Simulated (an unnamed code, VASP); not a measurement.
## ZnSiTe3: VASP beside the unnamed code

```xyz
5
Lattice="5.2542 0.0000 0.0000 0.0000 5.2542 0.0000 0.0000 0.0000 5.2542" Properties=species:S:1:pos:R:3 pbc="T T T"
Zn    0.0000    0.0000    0.0000
Si    2.6271    2.6271    2.6271
Te    2.6271    2.6271    0.0000
Te    2.6271    0.0000    2.6271
Te    0.0000    2.6271    2.6271
```

Alike in both runs: task single point; functional PBE; k mesh 4 × 4 × 4; occupations gaussian, width 0.05 eV; no spin polarisation.

|  | VASP | unnamed code |
| --- | --- | --- |
| version | VASP 6.6.1 | unnamed code |
| potentials or method | VASP PAW PBE potentials, release 64 (Zn, Si, Te) | scalar-relativistic, plane waves, PAW |
| plane-wave cutoff (eV) | 500 | 420 |
| valence electrons in the cell | 34 | 64 |

```tsv
	VASP	unnamed code	unnamed code less VASP
gap on the k mesh at the Fermi level (eV)	none	none	-
pressure (GPa)	1.5	1.5	-0.01
```

A gap of «none» marks a metal or a gap that the smearing closes. The functional is the same, so the differences come from potentials, cutoffs and numerics. VASP's potentials hold 34 valence electrons a cell and the unnamed code's 64, so a difference there can come from the potentials and not from the codes.

Spin-orbit coupling is off throughout.

Run times:

|  | VASP | unnamed code |
| --- | --- | --- |
| wall time | not given | 2.6 s |
| run on | 1 core | 1 thread |
| processor | Intel Xeon (Emerald Rapids) | not recorded |
| launch command | `mpirun -np 1 vasp_std > vasp.out` | `dft run input.yaml --threads 1 --pin off --max-ram 1228MiB --backend cpu --events-out ev --progress --plain --runs-dir out` |

Each run was timed once on a host shared with other jobs, which can slow it. A run may also have computed things that aren't shown. The unnamed code was a development build. These times show the scale of the cost.
